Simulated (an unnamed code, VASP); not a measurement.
**Ge: VASP beside the unnamed code**

File INCAR:

```
SYSTEM = Ge
PREC = Accurate
ENCUT = 410
EDIFF = 1E-8
ISMEAR = -1
SIGMA = 0.05
LREAL = .False.
LASPH = .True.
NELM = 120
ALGO = Normal
ISIF = 2
LWAVE = .False.
LCHARG = .False.
GGA = PE
LEFG = .True.
NBANDS = 21
GGA_COMPAT = .False.
```

File KPOINTS:

```
regular mesh
0
Gamma
  10 10 10
  0 0 0
```

Contents of POSCAR:

```
Ge
1.0
    0.0000000000      2.8287700000      2.7721946000
    2.8287700000      0.0000000000      2.7721946000
    2.8287700000      2.8287700000      0.0000000000
Ge
2
Direct
    0.5000000000      0.5000000000      0.5000000000
    0.7500000000      0.7500000000      0.7500000000
```

Input for the unnamed code:

```yaml
crystal:
  lattice:
    - [0.0, 2.82877, 2.7721946]
    - [2.82877, 0.0, 2.7721946]
    - [2.82877, 2.82877, 0.0]
  atoms:
    - { symbol: Ge, position: [0.5, 0.5, 0.5] }
    - { symbol: Ge, position: [0.75, 0.75, 0.75] }
kpoints:
  mp_grid: { grid: [10, 10, 10] }
scf:
  occupations: { method: fermi_dirac, width: 0.05 }
hamiltonian:
  xc: pbe
  pseudopotentials: { kind: all_electron, datasets: crystal }
output:
  forces: true
  stress: true
  eigenvalues: true
  efg: { contact_densities: true }
```

Change from the starting cell: zz strain of -2 %, crystal datasets.

Alike in both runs: task electric field gradients; functional PBE; k mesh 10 × 10 × 10; occupations fermi-dirac, width 0.05 eV; no spin polarisation.

```csv
,VASP,unnamed code
version,VASP 6.6.1,unnamed code
potentials or method,"VASP PAW PBE potentials, release 64 (Ge_d), cutoff 410 eV","all-electron PAW with datasets made for the crystal, scalar-relativistic"
```

VASP gave:

```
size of Vzz on the site where it differs most (V/Å²) : 0.7
```

Estimate the unnamed code's values.

size of Vzz on the site where it differs most (V/Å²): 0.9.

The unnamed code ran all-electron here, and VASP with PAW potentials.

Run times:

- unnamed code: 5.2 s of wall time on 1 thread of an Arm Neoverse V2, started by `dft run input.yaml --threads 1 --pin off --max-ram 3072MiB --backend cpu --events-out ev --progress --plain --runs-dir out`.

Each run was timed once on a shared host, so it is rough. A time includes anything else that the run computed. The unnamed code was a development build. These times show the scale of the cost.
